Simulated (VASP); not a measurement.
# VN2 (P4_2/mnm) in VASP: single point with PBE

Aim: the single point of VN2 with PBE.

Everything below comes from runs of VASP 6.6.1. Logs are shortened: lines on timing, memory, paths and dates and some standing lists are left out, and cuts for length are marked.

## (1) The cell of the first run

Symmetry: P4_2/mnm, No. 136, tetragonal system. Conventional cell: a = 5.253 Å, b = 5.253 Å, c = 3.467 Å, α = 90.00°, β = 90.00°, γ = 90.00°. Within 3.0 Å of V (site symmetry mmm) lie 6 N at 2.26 to 2.27 Å. Within 3.0 Å of N (site symmetry m2m) lie 3 V at 2.26 to 2.27 Å and 1 N at 2.90 Å.

## (2) Single point, PBE, collinear spin, antiferromagnetic start

Input file INCAR:

```
SYSTEM = VN2
PREC = Accurate ; ENCUT = 600
EDIFF = 1E-6 ; ISMEAR = -1
SIGMA = 0.05 ; LREAL = .FALSE.
LASPH = .TRUE. ; NELM = 200
ALGO = Normal ; ISIF = 2
LWAVE = .FALSE. ; LCHARG = .TRUE.
ISPIN = 2 ; MAGMOM = 2 -2 0 0 0 0
LORBIT = 11 ; LMAXMIX = 4
GGA = PE ; LELF = .TRUE.
LVHAR = .TRUE. ; NBANDS = 36
GGA_COMPAT = .FALSE.
```

Input file KPOINTS:

```
regular mesh
0
G
  3 3 5
  0 0 0
```

Input file POSCAR:

```
VN2
1.0
    5.2528954366      0.0000000000      0.0000000000
    0.0000000000      5.2528954366      0.0000000000
    0.0000000000      0.0000000000      3.4669109882
V N
2 4
Direct
    0.0000000000      0.0000000000      0.0000000000
    0.5000000000      0.5000000000      0.5000000000
    0.3050000000      0.3050000000      0.0000000000
    0.6950000000      0.6950000000      0.0000000000
    0.8050000000      0.1950000000      0.5000000000
    0.1950000000      0.8050000000      0.5000000000
```

Potentials or basis: VASP PAW PBE potentials, release 64 (V_sv, N).

Command:

```
$ cat potpaw_PBE.64/V_sv/POTCAR potpaw_PBE.64/N/POTCAR > POTCAR
$ mpirun -np 1 vasp_std > vasp.out
```

OUTCAR:

```text
SYSTEM = VN2
   PREC = Accurate
   ENCUT = 600
   EDIFF = 1E-6
   ISMEAR = -1
   LREAL = .FALSE.
   LASPH = .TRUE.
   NELM = 200
   ISIF = 2
   ISPIN = 2
   LORBIT = 11
   GGA = PE

 ion  position               nearest neighbor table
   1  0.000  0.000  0.000-   5 2.26   6 2.26   5 2.26   6 2.26   3 2.27   4 2.27
   2  0.500  0.500  0.500-   3 2.26   4 2.26   3 2.26   4 2.26   5 2.27   6 2.27
   3  0.305  0.305  0.000-   2 2.26   2 2.26   1 2.27
   4  0.695  0.695  0.000-   2 2.26   2 2.26   1 2.27
   5  0.805  0.195  0.500-   1 2.26   1 2.26   2 2.27
   6  0.195  0.805  0.500-   1 2.26   1 2.26   2 2.27

  LATTYP: Found a simple tetragonal cell.
 ALAT       =     5.2528954366
 C/A-ratio  =     0.6600000000

  Lattice vectors:

 A1 = (   5.2528954366,   0.0000000000,   0.0000000000)
 A2 = (   0.0000000000,   5.2528954366,   0.0000000000)
 A3 = (   0.0000000000,   0.0000000000,   3.4669109882)

Analysis of symmetry for initial positions (statically):
=====================================================================
 Subroutine PRICEL returns:
 Original cell was already a primitive cell.

 Routine SETGRP: Setting up the symmetry group for a
 simple tetragonal supercell.

 Subroutine GETGRP returns: Found 16 space group operations
 (whereof  8 operations were pure point group operations)
 out of a pool of 16 trial point group operations.

The static configuration has the point symmetry D_2h.
 The point group associated with its full space group is D_4h.

Analysis of symmetry for dynamics (positions and initial velocities):
=====================================================================
 Subroutine PRICEL returns:
 Original cell was already a primitive cell.

 Routine SETGRP: Setting up the symmetry group for a
 simple tetragonal supercell.

 Subroutine GETGRP returns: Found 16 space group operations
 (whereof  8 operations were pure point group operations)
 out of a pool of 16 trial point group operations.

The dynamic configuration has the point symmetry D_2h.
 The point group associated with its full space group is D_4h.

Analysis of structural, dynamic, and magnetic symmetry:
=====================================================================
 Subroutine PRICEL returns:
 Original cell was already a primitive cell.

 Routine SETGRP: Setting up the symmetry group for a
 simple tetragonal supercell.

 Subroutine GETGRP returns: Found 16 space group operations
 (whereof  8 operations were pure point group operations)
 out of a pool of 16 trial point group operations.

The overall configuration has the point symmetry D_2h.
 The point group associated with its full space group is D_4h.

 Subroutine INISYM returns: Found 16 space group operations
 (whereof  8 operations are pure point group operations),
 and found     1 'primitive' translations

----------------------------------------------------------------------------------------

                                     Primitive cell

  volume of cell :      95.6622

  direct lattice vectors                    reciprocal lattice vectors
     5.252895437  0.000000000  0.000000000     0.190371199  0.000000000  0.000000000
     0.000000000  5.252895437  0.000000000     0.000000000  0.190371199  0.000000000
     0.000000000  0.000000000  3.466910988     0.000000000  0.000000000  0.288441210

  length of vectors
     5.252895437  5.252895437  3.466910988     0.190371199  0.190371199  0.288441210

  position of ions in fractional coordinates (direct lattice)
     0.000000000  0.000000000  0.000000000
     0.500000000  0.500000000  0.500000000
     0.305000000  0.305000000  0.000000000
     0.695000000  0.695000000  0.000000000
     0.805000000  0.195000000  0.500000000
     0.195000000  0.805000000  0.500000000

  ion indices of the primitive-cell ions
   primitive index   ion index
                 1           1
                 2           2
                 3           3
                 4           4
                 5           5
                 6           6

[... 34 lines left out ...]
  0.000000  0.000000  0.400000      2.000000
  0.333333  0.000000  0.400000      8.000000
  0.333333  0.333333  0.400000      8.000000
   k-points           NKPTS =      9   k-points in BZ     NKDIM =      9   number of bands    NBANDS=     36
   number of dos      NEDOS =    301   number of ions     NIONS =      6
   total plane-waves  NPLWV =  49392
   dimension x,y,z NGX =    42 NGY =   42 NGZ =   28
   dimension x,y,z NGXF=    84 NGYF=   84 NGZF=   56
   ions per type =               2   4
   NGX,Y,Z   is equivalent  to a cutoff of  13.29, 13.29, 13.43 a.u.
   NGXF,Y,Z  is equivalent  to a cutoff of  26.58, 26.58, 26.85 a.u.
 SYSTEM =  VN2
   PREC   = accura    normal or accurate (medium, high low for compatibility)
   ISTART =      0    job   : 0-new  1-cont  2-samecut
   ICHARG =      2    charge: 1-file 2-atom 10-const
   ISPIN  =      2    spin polarized calculation?
   LNONCOLLINEAR =      F non collinear calculations
   LSORBIT =      F    spin-orbit coupling
   LASPH  =      T    aspherical Exc in radial PAW
   ENCUT  =  600.0 eV  44.10 Ry    6.64 a.u.  10.49 10.49  6.92*2*pi/ulx,y,z
   NELM   =    200;   NELMIN=  2; NELMDL= -5     # of ELM steps
   EDIFF  = 0.1E-05   stopping-criterion for ELM
   LREAL  =      F    real-space projection
   EDIFFG = 0.1E-04   stopping-criterion for IOM
   NSW    =      0    number of steps for IOM
   IBRION =     -1    ionic relax: 0-MD 1-quasi-New 2-CG
   NFREE  =      0    steps in history (QN), initial steepest desc. (CG)
   ISIF   =      2    stress and relaxation
   ISYM   =      2    0-nonsym 1-usesym 2-fastsym
   POTIM  = 0.5000    time-step for ionic-motion
   TEBEG  =    0.0;   TEEND  =   0.0 temperature during run
   PSTRESS=    0.0 pullay stress
   NELECT =      46.0000    total number of electrons
   NUPDOWN=      -1.0000    fix difference up-down
   EMIN   =  10.00;   EMAX   =-10.00  energy-range for DOS
   EFERMI =   0.00;   METHOD = LEGACY
   ISMEAR =    -1;   SIGMA  =   0.05  broadening in eV -4-tet -1-fermi 0-gaus
   EFERMI_NEDOS =   21; number of points for ismear=-14 and -15
   IALGO  =     38    algorithm
   IMIX   =      4    mixing-type and parameters
     AMIX     =   0.40;   BMIX     =  1.00
     AMIX_MAG =   1.60;   BMIX_MAG =  1.00
  volume/ion in A,a.u.               =      15.94       107.59
  Fermi-wavevector in a.u.,A,eV,Ry     =   1.282569  2.423704 22.381352  1.644983
  Thomas-Fermi vector in A             =   2.414873
   LORBIT       =     11    0 simple, 1 ext, 2 COOP (PROOUT), +10 PAW based schemes
   GGA     = PE    functional components
   LHFCALC =     F    Hartree Fock is set to
   AEXX    =    0.0000 exact exchange contribution
   IVDW    =     0    specifies the selected vdW correction
   LEPSILON=     F    determine dielectric tensor
   LRPA    =     F    only Hartree local field effects (RPA)
 spin polarized calculation
  energy-cutoff  :      600.00
  volume of cell :       95.66
 maximum number of plane-waves:      3217
 NGX is ok and might be reduce to    42

 number of electron      45.9999987 magnetization       0.0000000

 number of electron      45.9999987 magnetization      -0.0000000

 Free energy of the ion-electron system (eV)
  ---------------------------------------------------
  ext. energy  EPLUGINS =         0.00000000
  ---------------------------------------------------
  free energy    TOTEN  =       -44.33506042 eV

  energy without entropy =      -44.30975208  energy(sigma->0) =      -44.32240625

 E-fermi :   1.4618     XC(G=0):  -9.5956

 val. band max:        1.4072780526   @ k =   0.3333   0.3333   0.2000
 cond. band min:       1.6170995261   @ k =   0.3333   0.0000   0.4000
 fundamental gap:      0.2098214735
 Fermi energy:         1.4618250524

 spin component 1

 k-point     1 :       0.0000    0.0000    0.0000
  band No.  band energies     occupation
      1     -63.6617      1.00000
      2     -63.6567      1.00000
      3     -37.4611      1.00000
      4     -37.4552      1.00000
      5     -37.3953      1.00000
      6     -37.3913      1.00000
[... 331 lines left out ...]
     34       5.2723      0.00000
     35      11.0442      0.00000
 Fermi energy:         1.4618250524

 spin component 2

 k-point     1 :       0.0000    0.0000    0.0000
  band No.  band energies     occupation
      1     -63.6617      1.00000
      2     -63.6567      1.00000
      3     -37.4611      1.00000
      4     -37.4552      1.00000
      5     -37.3953      1.00000
      6     -37.3913      1.00000
[... 331 lines left out ...]
     34       5.2709      0.00000
     35      11.0436      0.00000
 [bands above 35 left out]

------------------------ aborting loop because EDIFF is reached ----------------------------------------

  FORCE on cell =-STRESS in cart. coord.  units (eV):
  Direction    XX          YY          ZZ          XY          YZ          ZX
  --------------------------------------------------------------------------------------
  -------------------------------------------------------------------------------------
  Total      -20.6362812    -20.6362812    -30.7850247      0.0000000      0.0000000      0.0000000
  in kB     -345.6223473   -345.6223473   -515.5964103      0.0000000      0.0000000      0.0000000
  external PRESSURE =    -402.2803683 kB  Pullay stress =       0.0000000 kB

 VOLUME and BASIS-vectors are now :
 -----------------------------------------------------------------------------
  energy-cutoff  :      600.00
  volume of cell :       95.66
      direct lattice vectors                 reciprocal lattice vectors
     5.252895437  0.000000000  0.000000000     0.190371199  0.000000000  0.000000000
     0.000000000  5.252895437  0.000000000     0.000000000  0.190371199  0.000000000
     0.000000000  0.000000000  3.466910988     0.000000000  0.000000000  0.288441210

 POSITION                                       TOTAL-FORCE (eV/Angst)
 -----------------------------------------------------------------------------------
      0.00000      0.00000      0.00000        -0.000000      0.000000      0.000000
      2.62645      2.62645      1.73346        -0.000000      0.000000      0.000000
      1.60213      1.60213      0.00000         0.316412      0.316412      0.000000
      3.65076      3.65076      0.00000        -0.316412     -0.316412      0.000000
      4.22858      1.02431      1.73346         0.316412     -0.316412      0.000000
      1.02431      4.22858      1.73346        -0.316412      0.316412      0.000000
 -----------------------------------------------------------------------------------
    total drift:                                0.000000     -0.000000     -0.000000

  FREE ENERGIE OF THE ION-ELECTRON SYSTEM (eV)
  ---------------------------------------------------
  free  energy   TOTEN  =       -44.3350604225 eV

  energy  without entropy=      -44.3097520774  energy(sigma->0) =      -44.32240625

 total charge

# of ion       s       p       d       tot
------------------------------------------
    1        2.208   6.147   2.629  10.983
    2        2.208   6.147   2.629  10.983
    3        1.298   2.116   0.000   3.414
    4        1.298   2.116   0.000   3.414
    5        1.298   2.116   0.000   3.414
    6        1.298   2.116   0.000   3.414
--------------------------------------------------
tot          9.609  20.756   5.257  35.621

 magnetization (x)

# of ion       s       p       d       tot
------------------------------------------
    1       -0.000  -0.000  -0.004  -0.004
    2        0.000   0.000   0.004   0.004
    3       -0.000  -0.003   0.000  -0.003
    4       -0.000  -0.003   0.000  -0.003
    5        0.000   0.003   0.000   0.003
    6        0.000   0.003   0.000   0.003
--------------------------------------------------
tot          0.000   0.000   0.000   0.000
```

It took 85 s on 1 thread of Intel Xeon (Emerald Rapids), shared host; peak memory 0.26 GiB.

What came out:

- Free energy: -44.3351 eV
- Pressure: -40.2 GPa
- Largest force: 0.447 eV/Å
- Band gap on the k mesh: zero (filled and empty bands overlap)
- Net moment: 0.00 μB per cell
- Valence electrons inside the program's atomic spheres: V 10.98; N 3.41

Forces in eV/Å, atoms in the order of the input:
```
V    0.000  0.000  0.000
V    0.000  0.000  0.000
N    0.316  0.316  0.000
N   -0.316 -0.316  0.000
N    0.316 -0.316  0.000
N   -0.316  0.316  0.000
```

Stress tensor (GPa, compression positive):
```
-34.56   0.00   0.00
  0.00 -34.56   0.00
  0.00   0.00 -51.56
```

Levels at points of the mesh, in eV from the Fermi level:
Spin up:
| k point | band 21 | band 22 | band 23 | band 24 | band 25 | band 26 |
| --- | --- | --- | --- | --- | --- | --- |
| (0.00, 0.00, 0.00) | 0.38 | 0.46 | 0.49 | 0.55 | 0.57 | 0.58 |
Spin down:
| k point | band 20 | band 21 | band 22 | band 23 | band 24 | band 25 | band 26 | band 27 |
| --- | --- | --- | --- | --- | --- | --- | --- | --- |
| (0.00, 0.00, 0.00) | -0.88 | 0.38 | 0.46 | 0.49 | 0.55 | 0.57 | 0.58 | 0.77 |

Caveat: the k points lie up to 0.40 Å⁻¹ apart, too coarse for converged energies and pressures of a metal; the moments typed at the start vanished in this run. With open d or f shells a metallic result of PBE can be an artefact of self-interaction; +U or a hybrid may open a gap.

The gap in the log of VASP goes by the Fermi energy; the results here count the filled bands.